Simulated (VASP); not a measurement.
# Cr in VASP: single point with PBE

Aim: the single point of Cr with PBE.

Program: VASP 6.6.1. These are calculated values, not measurements. Logs are shortened: lines on timing, memory, paths and dates and some standing lists are left out, and cuts for length are marked.

### 1 The cell of the first run

The cell holds a single atom in a box, 1 atom: a = 14.000 Å, b = 14.400 Å, c = 14.800 Å, α = 90.00°, β = 90.00°, γ = 90.00°.

### 2 Single point, PBE, collinear spin, ferromagnetic start

The input, INCAR:

```
PREC = Accurate
ENCUT = 400
EDIFF = 1E-6
ISMEAR = -1
SIGMA = 0.01
LREAL = F
LASPH = T
NELM = 200
ALGO = Normal
ISIF = 2
LWAVE = F
LCHARG = F
ISPIN = 2
MAGMOM = 4
LORBIT = 11
LMAXMIX = 4
GGA = PE
NBANDS = 16
ISYM = 0
GGA_COMPAT = F
```

The input, KPOINTS:

```
Automatic mesh
0
Gamma
  1 1 1
```

The input, POSCAR:

```
Cr
1.0
   14.0000000000      0.0000000000      0.0000000000
    0.0000000000     14.4000000000      0.0000000000
    0.0000000000      0.0000000000     14.8000000000
Cr
1
Direct
    0.5000000000      0.5000000000      0.5000000000
```

Potentials or basis: VASP PAW PBE potentials, release 64 (Cr_pv).

Command:

```console
> cat potpaw_PBE.64/Cr_pv/POTCAR > POTCAR
> mpirun -np 1 vasp_gam > vasp.out
```

OUTCAR:

```text
PREC = Accurate
   ENCUT = 400
   EDIFF = 1E-6
   ISMEAR = -1
   LREAL = F
   LASPH = T
   NELM = 200
   ISIF = 2
   ISPIN = 2
   LORBIT = 11
   GGA = PE
   ISYM = 0

 ion  position               nearest neighbor table
   1  0.500  0.500  0.500-

IMPORTANT INFORMATION: All symmetrisations will be switched off!
NOSYMM: (Re-)initialisation of all symmetry stuff for point group C_1.

----------------------------------------------------------------------------------------

                                     Primitive cell

  volume of cell :    2983.6800

  direct lattice vectors                    reciprocal lattice vectors
    14.000000000  0.000000000  0.000000000     0.071428571  0.000000000  0.000000000
     0.000000000 14.400000000  0.000000000     0.000000000  0.069444444  0.000000000
     0.000000000  0.000000000 14.800000000     0.000000000  0.000000000  0.067567568

  length of vectors
    14.000000000 14.400000000 14.800000000     0.071428571  0.069444444  0.067567568

  position of ions in fractional coordinates (direct lattice)
     0.500000000  0.500000000  0.500000000

  ion indices of the primitive-cell ions
   primitive index   ion index
                 1           1

----------------------------------------------------------------------------------------

 KPOINTS: Automatic mesh

Automatic generation of k-mesh.
 Grid dimensions read from file:
 generate k-points for:    1    1    1

 Generating k-lattice:

  Cartesian coordinates                     Fractional coordinates (reciprocal lattice)
     0.071428571  0.000000000  0.000000000     1.000000000  0.000000000  0.000000000
     0.000000000  0.069444444  0.000000000     0.000000000  1.000000000  0.000000000
     0.000000000  0.000000000  0.067567568     0.000000000  0.000000000  1.000000000

  Length of vectors
     0.071428571  0.069444444  0.067567568

  Shift w.r.t. Gamma in fractional coordinates (k-lattice)
     0.000000000  0.000000000  0.000000000

 Subroutine IBZKPT returns following result:
 ===========================================

 Found      1 irreducible k-points:

 Following reciprocal coordinates:
            Coordinates               Weight
  0.000000  0.000000  0.000000      1.000000
   k-points           NKPTS =      1   k-points in BZ     NKDIM =      1   number of bands    NBANDS=     16
   number of dos      NEDOS =    301   number of ions     NIONS =      1
   total plane-waves  NPLWV = 903168
   dimension x,y,z NGX =    96 NGY =   96 NGZ =   98
   dimension x,y,z NGXF=   192 NGYF=  192 NGZF=  196
   ions per type =               1
   NGX,Y,Z   is equivalent  to a cutoff of  11.40, 11.08, 11.01 a.u.
   NGXF,Y,Z  is equivalent  to a cutoff of  22.80, 22.17, 22.02 a.u.
 SYSTEM =  unknown system
   PREC   = accura    normal or accurate (medium, high low for compatibility)
   ISTART =      0    job   : 0-new  1-cont  2-samecut
   ICHARG =      2    charge: 1-file 2-atom 10-const
   ISPIN  =      2    spin polarized calculation?
   LNONCOLLINEAR =      F non collinear calculations
   LSORBIT =      F    spin-orbit coupling
   LASPH  =      T    aspherical Exc in radial PAW
   ENCUT  =  400.0 eV  29.40 Ry    5.42 a.u.  22.83 23.48 24.14*2*pi/ulx,y,z
   NELM   =    200;   NELMIN=  2; NELMDL= -5     # of ELM steps
   EDIFF  = 0.1E-05   stopping-criterion for ELM
   LREAL  =      F    real-space projection
   EDIFFG = 0.1E-04   stopping-criterion for IOM
   NSW    =      0    number of steps for IOM
   IBRION =     -1    ionic relax: 0-MD 1-quasi-New 2-CG
   NFREE  =      0    steps in history (QN), initial steepest desc. (CG)
   ISIF   =      2    stress and relaxation
   ISYM   =      0    0-nonsym 1-usesym 2-fastsym
   POTIM  = 0.5000    time-step for ionic-motion
   TEBEG  =    0.0;   TEEND  =   0.0 temperature during run
   PSTRESS=    0.0 pullay stress
   NELECT =      12.0000    total number of electrons
   NUPDOWN=      -1.0000    fix difference up-down
   EMIN   =  10.00;   EMAX   =-10.00  energy-range for DOS
   EFERMI =   0.00;   METHOD = LEGACY
   ISMEAR =    -1;   SIGMA  =   0.01  broadening in eV -4-tet -1-fermi 0-gaus
   EFERMI_NEDOS =   21; number of points for ismear=-14 and -15
   IALGO  =     38    algorithm
   IMIX   =      4    mixing-type and parameters
     AMIX     =   0.40;   BMIX     =  1.00
     AMIX_MAG =   1.60;   BMIX_MAG =  1.00
  volume/ion in A,a.u.               =    2983.68     20134.87
  Fermi-wavevector in a.u.,A,eV,Ry     =   0.260346  0.491983  0.922205  0.067780
  Thomas-Fermi vector in A             =   1.088001
   LORBIT       =     11    0 simple, 1 ext, 2 COOP (PROOUT), +10 PAW based schemes
   GGA     = PE    functional components
   LHFCALC =     F    Hartree Fock is set to
   AEXX    =    0.0000 exact exchange contribution
   IVDW    =     0    specifies the selected vdW correction
   LEPSILON=     F    determine dielectric tensor
   LRPA    =     F    only Hartree local field effects (RPA)
 spin polarized calculation
  energy-cutoff  :      400.00
  volume of cell :     2983.68
 maximum number of plane-waves:     27122
 NGX is ok and might be reduce to    90

 number of electron      12.0000014 magnetization       6.0000043

 Free energy of the ion-electron system (eV)
  ---------------------------------------------------
  ext. energy  EPLUGINS =         0.00000000
  ---------------------------------------------------
  free energy    TOTEN  =        -5.44294473 eV

  energy without entropy =       -5.44294473  energy(sigma->0) =       -5.44294473

 E-fermi :  -3.3165     XC(G=0):  -0.2669

 val. band max:       -3.6447878874   @ k =   0.0000   0.0000   0.0000
 cond. band min:      -1.2569155655   @ k =   0.0000   0.0000   0.0000
 fundamental gap:      2.3878723220
 Fermi energy:        -3.3164952750

 spin component 1

 k-point     1 :       0.0000    0.0000    0.0000
  band No.  band energies     occupation
      1     -46.1524      1.00000
      2     -46.1524      1.00000
      3     -46.1524      1.00000
      4      -4.4031      1.00000
      5      -3.6448      1.00000
      6      -3.6448      1.00000
[... 8 lines left out ...]
     15       0.4955      0.00000
     16       0.6840      0.00000
 Fermi energy:        -3.3164952750

 spin component 2

 k-point     1 :       0.0000    0.0000    0.0000
  band No.  band energies     occupation
      1     -41.7946      1.00000
      2     -41.7946      1.00000
      3     -41.7946      1.00000
      4      -1.2569      0.00000
      5       0.1454      0.00000
      6       0.4098      0.00000
[... 8 lines left out ...]
     15       0.8117      0.00000
     16       1.0519      0.00000

------------------------ aborting loop because EDIFF is reached ----------------------------------------

  FORCE on cell =-STRESS in cart. coord.  units (eV):
  Direction    XX          YY          ZZ          XY          YZ          ZX
  --------------------------------------------------------------------------------------
  -------------------------------------------------------------------------------------
  Total       -0.1257131     -0.1253003     -0.1262144      0.0000014      0.0000009      0.0000002
  in kB       -0.0675055     -0.0672838     -0.0677746      0.0000007      0.0000005      0.0000001
  external PRESSURE =      -0.0675213 kB  Pullay stress =       0.0000000 kB

 VOLUME and BASIS-vectors are now :
 -----------------------------------------------------------------------------
  energy-cutoff  :      400.00
  volume of cell :     2983.68
      direct lattice vectors                 reciprocal lattice vectors
    14.000000000  0.000000000  0.000000000     0.071428571  0.000000000  0.000000000
     0.000000000 14.400000000  0.000000000     0.000000000  0.069444444  0.000000000
     0.000000000  0.000000000 14.800000000     0.000000000  0.000000000  0.067567568

 POSITION                                       TOTAL-FORCE (eV/Angst)
 -----------------------------------------------------------------------------------
      7.00000      7.20000      7.40000        -0.000004      0.000001      0.000005
 -----------------------------------------------------------------------------------
    total drift:                               -0.000004      0.000001      0.000005

  FREE ENERGIE OF THE ION-ELECTRON SYSTEM (eV)
  ---------------------------------------------------
  free  energy   TOTEN  =        -5.4429447309 eV

  energy  without entropy=       -5.4429447309  energy(sigma->0) =       -5.44294473

 total charge

# of ion       s       p       d       tot
------------------------------------------
    1        0.252   5.975   4.341  10.569

 magnetization (x)

# of ion       s       p       d       tot
------------------------------------------
    1        0.252   0.002   4.341   4.595
```

Wall time 6.3 min (1 thread of Intel Xeon 8481C, shared host); peak memory 2 GiB.

What came out:

* Free energy: -5.4429 eV
* Pressure: 0.0 GPa
* Band gap on the k mesh: 2.39 eV
* Net moment: 6.00 μB per cell
* Site moments: Cr +4.59 μB
* Valence electrons inside the program's atomic spheres: Cr 10.57
